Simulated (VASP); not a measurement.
Write the native input for VASP 6.6.1 that does the following.

| Quantity | Value |
| --- | --- |
| Task | single point |
| Functional | PBE |
| Potentials or basis | VASP PAW PBE potentials, release 64 (Li_sv, Sr_sv, Nb_sv, O) |
| Cutoff | 520 eV |
| k mesh | 1 × 1 × 1 |
| Occupations | gaussian, width 0.01 eV |
| Spin | collinear spin |
| Fixed moment | 1 μB |
| Dipole correction | no |
| Further INCAR settings | LREAL = Auto; ALGO = Normal; EDIFF = 1e-07; NBANDS = 316 |

The structure of SrLi16Nb15O47 (a cell with a defect) lies in POSCAR:

```
SrLi16Nb15O47
1.0
    5.1899002700      2.9963903200      9.3444465000
   -5.1899002700      2.9963903200      9.3444465000
    0.0000000000     -5.9927806400      9.3444465000
Li Sr Nb O
16 1 15 47
Direct
    0.3562842922      0.3562446553      0.3630328011
    0.0978454790      0.1019955574      0.1187082135
    0.3720169579      0.3608026379      0.8865832757
    0.1048495759      0.1121491412      0.6187180899
    0.3636822540      0.8531951408      0.3567455471
    0.1087073418      0.6079979842      0.1091073954
    0.3591232273      0.8514825046      0.8548423396
    0.0718767271      0.6372780394      0.5974215368
    0.8630961543      0.3569634943      0.3611248609
    0.6050017250      0.1081430385      0.1131781442
    0.8637281636      0.3532586866      0.8609455494
    0.6117892805      0.1014684526      0.6096717716
    0.8675658194      0.8555347686      0.3561814046
    0.6080189666      0.6150005413      0.1059212935
    0.8543570720      0.8609969503      0.8649746686
    0.6086455544      0.5975723794      0.6088637022
    0.4868200252      0.4789702980      0.5141702491
    0.2458837051      0.2474222524      0.2559092108
    0.4966579209      0.5002698854      0.9999876472
    0.2470947644      0.2329489024      0.7641218355
    0.5031750344      0.9942588093      0.4983702051
    0.2624533983      0.7455997607      0.2440717816
    0.4946539075      1.0077189863      0.9973446103
    0.2498626318      0.7516158881      0.7475832863
    1.0004552113      0.5013587478      0.4985762277
    0.7476243204      0.2444882215      0.2464285118
    0.9981212385      0.5041341414      0.9946111094
    0.7549089576      0.2444497767      0.7573475198
    0.9957750826      0.9966910714      0.5133685705
    0.7475046948      0.7454443426      0.2487625483
    0.9967593437      0.9891001091      1.0126178638
    0.7431091730      0.7513324828      0.7530128602
    0.1415177207      0.3210502602      0.4446440582
    0.3192997324      0.4454823416      0.1388507441
    0.4409819521      0.1430023532      0.3256022271
    0.1955296706      0.0688154447      0.3899848535
    0.3957363691      0.1916769621      0.0766606515
    0.0742990365      0.3875359832      0.1900480551
    0.1496419455      0.3309893740      0.9246564761
    0.4439409206      0.1634590702      0.8103708026
    0.2054338127      0.0554357290      0.8835127012
    0.3986733799      0.2164762033      0.5673345945
    0.0810439791      0.3933640140      0.6914619043
    0.1315039030      0.8276801690      0.4462670227
    0.3108353245      0.9669746571      0.1226987567
    0.4354867757      0.6754508178      0.2875831659
    0.1953135139      0.5729023244      0.3949498028
    0.3842159808      0.6974927441      0.0619388416
    0.0681768870      0.8997732737      0.1899455804
    0.1362245869      0.8166692648      0.9491726494
    0.3183414402      0.9496514795      0.6432347826
    0.4456414304      0.6379127523      0.8190216263
    0.2012355260      0.5684776418      0.8819597725
    0.3795209508      0.7118233266      0.5673268288
    0.0637603098      0.8931258128      0.6994075174
    0.6990682479      0.2708216478      0.4346217364
    0.8254893015      0.4458127147      0.1279856009
    0.9437079556      0.1427085333      0.3234328616
    0.6983049778      0.0621683064      0.3781585863
    0.9018294583      0.1955016266      0.0651058592
    0.5647282362      0.3936306600      0.2031852082
    0.6431039474      0.3175038102      0.9552386773
    0.8259585385      0.4450017391      0.6432327770
    0.9464166504      0.1411617089      0.8276217833
    0.6973474586      0.0676469839      0.8921950284
    0.8954786484      0.1956670819      0.5734470408
    0.5725713656      0.3864423524      0.7185327398
    0.6312547151      0.8173729556      0.4465990837
    0.8151878293      0.9432568010      0.1433599668
    0.9461499183      0.6409827897      0.3206560988
    0.7083761464      0.5655359969      0.3844098423
    0.8934666956      0.6929359325      0.0661160703
    0.5695377873      0.8874404299      0.1906340885
    0.6333280294      0.8290395601      0.9401470588
    0.8167882830      0.9455735625      0.6426150508
    0.9428531711      0.6450097211      0.8152957497
    0.6916761485      0.5730884421      0.8926279438
    0.8846417326      0.6985670671      0.5714667701
    0.5676627207      0.8967818413      0.6917482424
```

One way to write it, as run:

INCAR

```
PREC = Accurate
ENCUT = 520
EDIFF = 1E-7
ISMEAR = 0
SIGMA = 0.01
LREAL = Auto
LASPH = True
NELM = 150
ALGO = Normal
ISIF = 2
LWAVE = False
LCHARG = True
ISPIN = 2
MAGMOM = 0 0 0 0 0 0 0 0 0 0 0 0 0 0 0 0 0.01 0 0 0 0 0 0 0 0 -0.01 0 0 -0.01 0 0 0 0 0 0 0.01 0 0 0 0 0 0.01 0 0.03 0 0 0 0 0 0 0 0 0 0.01 0 0.51 0 0.39 0 0 0.02 0 0 0 0 0 0 0 0 0 0 0 0 0 0 0 0 0 0
LORBIT = 11
NUPDOWN = 1.0
LMAXMIX = 4
GGA = PE
LELF = True
LVHAR = True
NBANDS = 316
NCORE = 4
```

KPOINTS

```
regular mesh
0
Gamma
  1 1 1
```

Potentials or basis: VASP PAW PBE potentials, release 64 (Li_sv, Sr_sv, Nb_sv, O).

Launch:

```console
$ cat potpaw_PBE.64/Li_sv/POTCAR potpaw_PBE.64/Sr_sv/POTCAR potpaw_PBE.64/Nb_sv/POTCAR potpaw_PBE.64/O/POTCAR > POTCAR
$ mpirun -np 4 vasp_gam > vasp.out
```

It gave:

```
Largest force                                         : 0.075 eV/Å
Net moment                                            : 1.00 μB per cell
Site moments                                          : Li -0.00, +0.00 (each value once); Sr +0.02; Nb -0.00, +0.00, -0.02, -0.01 (each value once); O +0.00, +0.01, +0.02, -0.00, +0.43, +0.34 (each value once) μB
Valence electrons inside the program's atomic spheres : Li 2.06, 2.07, 2.08 (each value once); Sr 8.08; Nb 10.46, 10.60, 10.47, 10.48, 10.41, 10.50, 10.43, 10.45 (each value once); O 5.07, 5.06, 5.09, 5.04, 5.08, 5.03, 5.05, 4.97, 4.98 (each value once)
```

Caveat: the k points lie up to 0.73 Å⁻¹ apart; the total moment is fixed, so each spin has its own Fermi level and the state may be an excited one.

Wall time 15 min on 4 MPI ranks on Oxide Virtual Turin-like Processor, with other jobs on the host, peak memory 0.51 GiB a rank.
